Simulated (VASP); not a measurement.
Write the native input for VASP 6.6.1 that does the following.

```yaml
Task: single point
Functional: PBEsol
Potentials_or_basis: VASP PAW PBE potentials, release 64 (Ga_d, Mg, La, Gd)
Cutoff: 520 eV
k_mesh: 3 × 3 × 4, shifted
Occupations: gaussian, width 0.0101 eV
Spin: collinear spin, ferromagnetic start
Starting_moments: "[0.0, 0.0, 0.0, 0.0, 0.0, 0.0, 0.0, 0.0, 7.0] μB"
Dipole_correction: no
Further_INCAR_settings: ALGO = Normal; EDIFF = 1e-06; NBANDS = 56
```

The structure of La2GdMg3Ga3 (a cell with a defect) lies in POSCAR:

```
La2GdMg3Ga3
1.0
    7.6907590000     -0.0610050000     -0.0403740000
   -3.8982110000      6.6460110000      0.0543260000
   -0.0244090000      0.0238320000      4.5467860000
Ga Mg La Gd
3 3 2 1
Direct
    0.3278080000      0.6332580000      0.4781810000
    0.6634230000      0.2839540000      0.4487940000
    0.9673900000      0.9937510000      0.9987350000
    0.2757770000      0.0267510000      0.5301640000
    0.7808220000      0.7357900000      0.5370430000
    0.0452580000      0.2942270000      0.4651150000
    0.5625340000      0.0074820000      0.9195990000
    0.0368740000      0.5889710000      0.9648000000
    0.5221550000      0.4756000000      0.0053510000
```

These files were run (other wordings do the same):

INCAR

```
ALGO = Normal
EDIFF = 1E-6
ENCUT = 520
GGA = PS
ISIF = 2
ISMEAR = 0
ISPIN = 2
LASPH = T
LCHARG = F
LMAXMIX = 6
LORBIT = 11
LREAL = F
LWAVE = F
MAGMOM = 0 0 0 0 0 0 0 0 7
NBANDS = 56
NELM = 150
PREC = Accurate
SIGMA = 0.0101
```

KPOINTS

```
Automatic mesh
0
Gamma
  3 3 4
  0 0.5 0
```

Potentials or basis: VASP PAW PBE potentials, release 64 (Ga_d, Mg, La, Gd).

Launch:

```bash
$ cat potpaw_PBE.64/Ga_d/POTCAR potpaw_PBE.64/Mg/POTCAR potpaw_PBE.64/La/POTCAR potpaw_PBE.64/Gd/POTCAR > POTCAR
$ mpirun -np 1 vasp_std > vasp.out
```

Results of the run:

```yaml
Pressure: -0.1 GPa
Largest_force: 2.626 eV/Å
Net_moment: 7.16 μB per cell
Site_moments: Ga -0.01; Mg -0.00, +0.00 (each value once); La -0.00, -0.01; Gd +6.84 μB
Valence_electrons_inside_the_program's_atomic_spheres: Ga 11.70, 11.72, 11.55; Mg 0.37, 0.38 (each value once); La 8.61, 8.55; Gd 15.17
```

Caveat: the PAW data sets were made with another functional, which shifts forces and pressure a little.

It took 46 min on 1 thread of AMD EPYC 9R45 96-Core Processor (Zen 5) (shared host), peak memory 0.73 GiB.
